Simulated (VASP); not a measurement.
# Na3GeSe4 (I-43m) in VASP: single point with PBE

Aim: the single point of Na3GeSe4 with PBE.

Program: VASP 6.6.1. These are calculated values, not measurements. Logs are shortened: lines on timing, memory, paths and dates and some standing lists are left out, and cuts for length are marked.

### 1 The cell of the first run

The structure is cubic, space group I-43m (No. 217). Conventional cell: a = 7.269 Å, b = 7.269 Å, c = 7.269 Å, α = 90.00°, β = 90.00°, γ = 90.00°. Within 3.2 Å of Ge (site symmetry -43m) lie 4 Se at 2.39 Å. Within 3.2 Å of Se (site symmetry 3m) lie 1 Ge at 2.39 Å and 3 Na at 2.98 Å. Within 3.9 Å of Na (site symmetry -42m) lie 8 Se at 2.98 to 3.47 Å and 2 Ge at 3.63 Å and 4 Na at 3.63 Å.

### 2 Single point, PBE

Contents of INCAR:

```
SYSTEM = Na3GeSe4
  PREC = Accurate
  ENCUT = 500
  EDIFF = 1E-6
  ISMEAR = -1
  SIGMA = 0.1
  LREAL = .FALSE.
  LASPH = .TRUE.
  NELM = 120
  ALGO = Normal
  ISIF = 2
  LWAVE = .FALSE.
  LCHARG = .FALSE.
  GGA = PE
  NBANDS = 40
  GGA_COMPAT = .FALSE.
```

Contents of KPOINTS:

```
Automatic mesh
0
Gamma
  4 4 4
  0.5 0.5 0.5
```

Contents of POSCAR:

```
Na3GeSe4
1.0
   -3.6343580000      3.6343580000      3.6343580000
    3.6343580000     -3.6343580000      3.6343580000
    3.6343580000      3.6343580000     -3.6343580000
Ge Se Na
1 4 3
Direct
    0.0000000000      0.0000000000      0.0000000000
    0.3804000000      0.3804000000      0.3804000000
    0.6196000000      0.0000000000      0.0000000000
    0.0000000000      0.0000000000      0.6196000000
    0.0000000000      0.6196000000      0.0000000000
    0.0000000000      0.5000000000      0.5000000000
    0.5000000000      0.0000000000      0.5000000000
    0.5000000000      0.5000000000      0.0000000000
```

Potentials or basis: VASP PAW PBE potentials, release 64 (Ge_d, Se, Na_pv).

Started as:

```console
$ cat potpaw_PBE.64/Ge_d/POTCAR potpaw_PBE.64/Se/POTCAR potpaw_PBE.64/Na_pv/POTCAR > POTCAR
$ mpirun -np 1 vasp_std > vasp.out
```

OUTCAR:

```text
SYSTEM = Na3GeSe4
   PREC = Accurate
   ENCUT = 500
   EDIFF = 1E-6
   ISMEAR = -1
   LREAL = .FALSE.
   LASPH = .TRUE.
   NELM = 120
   ISIF = 2
   GGA = PE

 ion  position               nearest neighbor table
   1  0.000  0.000  0.000-   2 2.39   3 2.39   4 2.39   5 2.39
   2  0.380  0.380  0.380-   1 2.39
   3  0.620  0.000  0.000-   1 2.39
   4  0.000  0.000  0.620-   1 2.39
   5  0.000  0.620  0.000-   1 2.39
   6  0.000  0.500  0.500-
   7  0.500  0.000  0.500-
   8  0.500  0.500  0.000-

  LATTYP: Found a body centered cubic cell.
 ALAT       =     7.2687160000

  Lattice vectors:

 A1 = (  -3.6343580000,   3.6343580000,   3.6343580000)
 A2 = (   3.6343580000,  -3.6343580000,   3.6343580000)
 A3 = (   3.6343580000,   3.6343580000,  -3.6343580000)

Analysis of symmetry for initial positions (statically):
=====================================================================
 Subroutine PRICEL returns:
 Original cell was already a primitive cell.

 Routine SETGRP: Setting up the symmetry group for a
 body centered cubic supercell.

 Subroutine GETGRP returns: Found 24 space group operations
 (whereof 24 operations were pure point group operations)
 out of a pool of 48 trial point group operations.

The static configuration has the point symmetry T_d .

Analysis of symmetry for dynamics (positions and initial velocities):
=====================================================================
 Subroutine PRICEL returns:
 Original cell was already a primitive cell.

 Routine SETGRP: Setting up the symmetry group for a
 body centered cubic supercell.

 Subroutine GETGRP returns: Found 24 space group operations
 (whereof 24 operations were pure point group operations)
 out of a pool of 48 trial point group operations.

The dynamic configuration has the point symmetry T_d .

 Subroutine INISYM returns: Found 24 space group operations
 (whereof 24 operations are pure point group operations),
 and found     1 'primitive' translations

----------------------------------------------------------------------------------------

                                     Primitive cell

  volume of cell :     192.0185

  direct lattice vectors                    reciprocal lattice vectors
    -3.634358000  3.634358000  3.634358000     0.000000000  0.137575880  0.137575880
     3.634358000 -3.634358000  3.634358000     0.137575880  0.000000000  0.137575880
     3.634358000  3.634358000 -3.634358000     0.137575880  0.137575880  0.000000000

  length of vectors
     6.294892709  6.294892709  6.294892709     0.194561675  0.194561675  0.194561675

  position of ions in fractional coordinates (direct lattice)
     0.000000000  0.000000000  0.000000000
     0.380400000  0.380400000  0.380400000
     0.619600000  0.000000000  0.000000000
     0.000000000  0.000000000  0.619600000
     0.000000000  0.619600000  0.000000000
     0.000000000  0.500000000  0.500000000
     0.500000000  0.000000000  0.500000000
     0.500000000  0.500000000  0.000000000

  ion indices of the primitive-cell ions
   primitive index   ion index
                 1           1
                 2           2
                 3           3
                 4           4
                 5           5
                 6           6
                 7           7
                 8           8

----------------------------------------------------------------------------------------

 KPOINTS: Automatic mesh

Automatic generation of k-mesh.
 Grid dimensions read from file:
 generate k-points for:    4    4    4

 Generating k-lattice:

  Cartesian coordinates                     Fractional coordinates (reciprocal lattice)
     0.000000000  0.034393970  0.034393970     0.250000000  0.000000000  0.000000000
     0.034393970  0.000000000  0.034393970     0.000000000  0.250000000  0.000000000
     0.034393970  0.034393970  0.000000000     0.000000000  0.000000000  0.250000000

  Length of vectors
     0.048640419  0.048640419  0.048640419

  Shift w.r.t. Gamma in fractional coordinates (k-lattice)
     0.500000000  0.500000000  0.500000000

 Subroutine IBZKPT returns following result:
 ===========================================

 Found      6 irreducible k-points:

 Following reciprocal coordinates:
            Coordinates               Weight
  0.125000  0.125000  0.125000      8.000000
  0.375000  0.125000  0.125000     12.000000
 -0.125000  0.125000  0.125000      6.000000
 -0.375000  0.375000  0.125000     24.000000
 -0.375000 -0.375000  0.125000      8.000000
 -0.375000  0.375000  0.375000      6.000000
   k-points           NKPTS =      6   k-points in BZ     NKDIM =      6   number of bands    NBANDS=     40
   number of dos      NEDOS =    301   number of ions     NIONS =      8
   total plane-waves  NPLWV = 110592
   dimension x,y,z NGX =    48 NGY =   48 NGZ =   48
   dimension x,y,z NGXF=    96 NGYF=   96 NGZF=   96
   ions per type =               1   4   3
   NGX,Y,Z   is equivalent  to a cutoff of  12.68, 12.68, 12.68 a.u.
   NGXF,Y,Z  is equivalent  to a cutoff of  25.35, 25.35, 25.35 a.u.
 SYSTEM =  Na3GeSe4
   PREC   = accura    normal or accurate (medium, high low for compatibility)
   ISTART =      0    job   : 0-new  1-cont  2-samecut
   ICHARG =      2    charge: 1-file 2-atom 10-const
   ISPIN  =      1    spin polarized calculation?
   LNONCOLLINEAR =      F non collinear calculations
   LSORBIT =      F    spin-orbit coupling
   LASPH  =      T    aspherical Exc in radial PAW
   ENCUT  =  500.0 eV  36.75 Ry    6.06 a.u.  11.48 11.48 11.48*2*pi/ulx,y,z
   NELM   =    120;   NELMIN=  2; NELMDL= -5     # of ELM steps
   EDIFF  = 0.1E-05   stopping-criterion for ELM
   LREAL  =      F    real-space projection
   EDIFFG = 0.1E-04   stopping-criterion for IOM
   NSW    =      0    number of steps for IOM
   IBRION =     -1    ionic relax: 0-MD 1-quasi-New 2-CG
   NFREE  =      0    steps in history (QN), initial steepest desc. (CG)
   ISIF   =      2    stress and relaxation
   ISYM   =      2    0-nonsym 1-usesym 2-fastsym
   POTIM  = 0.5000    time-step for ionic-motion
   TEBEG  =    0.0;   TEEND  =   0.0 temperature during run
   PSTRESS=    0.0 pullay stress
   NELECT =      59.0000    total number of electrons
   NUPDOWN=      -1.0000    fix difference up-down
   EMIN   =  10.00;   EMAX   =-10.00  energy-range for DOS
   EFERMI =   0.00;   METHOD = LEGACY
   ISMEAR =    -1;   SIGMA  =   0.10  broadening in eV -4-tet -1-fermi 0-gaus
   EFERMI_NEDOS =   21; number of points for ismear=-14 and -15
   IALGO  =     38    algorithm
   IMIX   =      4    mixing-type and parameters
     AMIX     =   0.40;   BMIX     =  1.00
     AMIX_MAG =   1.60;   BMIX_MAG =  1.00
  volume/ion in A,a.u.               =      24.00       161.98
  Fermi-wavevector in a.u.,A,eV,Ry     =   1.104700  2.087581 16.604043  1.220363
  Thomas-Fermi vector in A             =   2.241177
   LORBIT       =      0    0 simple, 1 ext, 2 COOP (PROOUT), +10 PAW based schemes
   GGA     = PE    functional components
   LHFCALC =     F    Hartree Fock is set to
   AEXX    =    0.0000 exact exchange contribution
   IVDW    =     0    specifies the selected vdW correction
   LEPSILON=     F    determine dielectric tensor
   LRPA    =     F    only Hartree local field effects (RPA)
 non-spin polarized calculation
  energy-cutoff  :      500.00
  volume of cell :      192.02
 maximum number of plane-waves:      4893
 NGX is ok and might be reduce to    48

 number of electron      59.0000039 magnetization

 Free energy of the ion-electron system (eV)
  ---------------------------------------------------
  ext. energy  EPLUGINS =         0.00000000
  ---------------------------------------------------
  free energy    TOTEN  =       -28.26083905 eV

  energy without entropy =      -28.08802909  energy(sigma->0) =      -28.17443407

 E-fermi :   1.7533     XC(G=0):  -8.7690

 val. band max:        1.7308023546   @ k =  -0.3750  -0.3750   0.1250
 cond. band min:       1.7745159798   @ k =  -0.3750   0.3750   0.3750
 fundamental gap:      0.0437136252
 Fermi energy:         1.7533274616

 k-point     1 :       0.1250    0.1250    0.1250
  band No.  band energies     occupation
      1     -22.6085      2.00000
      2     -22.6085      2.00000
      3     -22.6084      2.00000
      4     -22.5772      2.00000
      5     -22.5772      2.00000
      6     -21.2208      2.00000
[... 32 lines left out ...]
     39       8.8530      0.00000
     40       9.4877      0.00000

 k-point     2 :       0.3750    0.1250    0.1250
  band No.  band energies     occupation
      1     -22.6085      2.00000
      2     -22.6085      2.00000
      3     -22.6084      2.00000
      4     -22.5772      2.00000
      5     -22.5772      2.00000
      6     -21.2208      2.00000
[... 32 lines left out ...]
     39       9.1991      0.00000
     40       9.2167      0.00000

 k-point     3 :      -0.1250    0.1250    0.1250
  band No.  band energies     occupation
      1     -22.6085      2.00000
      2     -22.6085      2.00000
      3     -22.6085      2.00000
      4     -22.5772      2.00000
      5     -22.5771      2.00000
      6     -21.2243      2.00000
[... 32 lines left out ...]
     39       9.2409      0.00000
     40       9.3988      0.00000

 k-point     4 :      -0.3750    0.3750    0.1250
  band No.  band energies     occupation
      1     -22.6085      2.00000
      2     -22.6084      2.00000
      3     -22.6084      2.00000
      4     -22.5772      2.00000
      5     -22.5772      2.00000
      6     -21.2245      2.00000
[... 32 lines left out ...]
     39       8.6626      0.00000
     40       9.0951      0.00000

 k-point     5 :      -0.3750   -0.3750    0.1250
  band No.  band energies     occupation
      1     -22.6085      2.00000
      2     -22.6084      2.00000
      3     -22.6084      2.00000
      4     -22.5772      2.00000
      5     -22.5772      2.00000
      6     -21.2214      2.00000
[... 32 lines left out ...]
     39       8.3500      0.00000
     40       9.3980      0.00000

 k-point     6 :      -0.3750    0.3750    0.3750
  band No.  band energies     occupation
      1     -22.6084      2.00000
      2     -22.6084      2.00000
      3     -22.6084      2.00000
      4     -22.5772      2.00000
      5     -22.5771      2.00000
      6     -21.2250      2.00000
[... 32 lines left out ...]
     39       8.6914      0.00000
     40       9.7243      0.00000

------------------------ aborting loop because EDIFF is reached ----------------------------------------

  FORCE on cell =-STRESS in cart. coord.  units (eV):
  Direction    XX          YY          ZZ          XY          YZ          ZX
  --------------------------------------------------------------------------------------
  -------------------------------------------------------------------------------------
  Total        1.2286563      1.2286563      1.2286563     -0.0000000     -0.0000000     -0.0000000
  in kB       10.2517472     10.2517472     10.2517472     -0.0000000     -0.0000000     -0.0000000
  external PRESSURE =      10.2517472 kB  Pullay stress =       0.0000000 kB

 VOLUME and BASIS-vectors are now :
 -----------------------------------------------------------------------------
  energy-cutoff  :      500.00
  volume of cell :      192.02
      direct lattice vectors                 reciprocal lattice vectors
    -3.634358000  3.634358000  3.634358000     0.000000000  0.137575880  0.137575880
     3.634358000 -3.634358000  3.634358000     0.137575880  0.000000000  0.137575880
     3.634358000  3.634358000 -3.634358000     0.137575880  0.137575880  0.000000000

 POSITION                                       TOTAL-FORCE (eV/Angst)
 -----------------------------------------------------------------------------------
      0.00000      0.00000      0.00000        -0.000000      0.000000      0.000000
      1.38251      1.38251      1.38251        -0.005933     -0.005933     -0.005933
     -2.25185      2.25185      2.25185        -0.005933      0.005933      0.005933
      2.25185      2.25185     -2.25185         0.005933      0.005933     -0.005933
      2.25185     -2.25185      2.25185         0.005933     -0.005933      0.005933
      3.63436      0.00000      0.00000        -0.000000      0.000000      0.000000
      0.00000      3.63436      0.00000        -0.000000      0.000000      0.000000
      0.00000      0.00000      3.63436        -0.000000      0.000000      0.000000
 -----------------------------------------------------------------------------------
    total drift:                               -0.000016     -0.000016     -0.000025

  FREE ENERGIE OF THE ION-ELECTRON SYSTEM (eV)
  ---------------------------------------------------
  free  energy   TOTEN  =       -28.2608390482 eV

  energy  without entropy=      -28.0880290930  energy(sigma->0) =      -28.17443407
```

It took 72 s on 1 thread of Intel Xeon (Emerald Rapids), shared host; peak memory 0.34 GiB.

What came out:

```
Free energy            : -28.2608 eV
Pressure               : 1.0 GPa
Largest force          : 0.010 eV/Å
Band gap on the k mesh : zero (an odd number of electrons rules out a gap without spin polarisation)
```

Forces in eV/Å, atoms in the order of the input:
```
Ge   0.000  0.000  0.000
Se  -0.006 -0.006 -0.006
Se  -0.006  0.006  0.006
Se   0.006  0.006 -0.006
Se   0.006 -0.006  0.006
Na   0.000  0.000  0.000
Na   0.000  0.000  0.000
Na   0.000  0.000  0.000
```

Levels at points of the mesh, in eV from the Fermi level:
```tsv
k point	band 28	band 29	band 30	band 31	band 32	band 33
(0.12, 0.12, 0.12)	-0.74	-0.11	-0.11	2.68	3.86	5.00
```

Caveat: an odd number of electrons without spin polarisation forces a metal; a magnetic or distorted state may lie lower.

The gap in the log of VASP goes by the Fermi energy; the results here count the filled bands.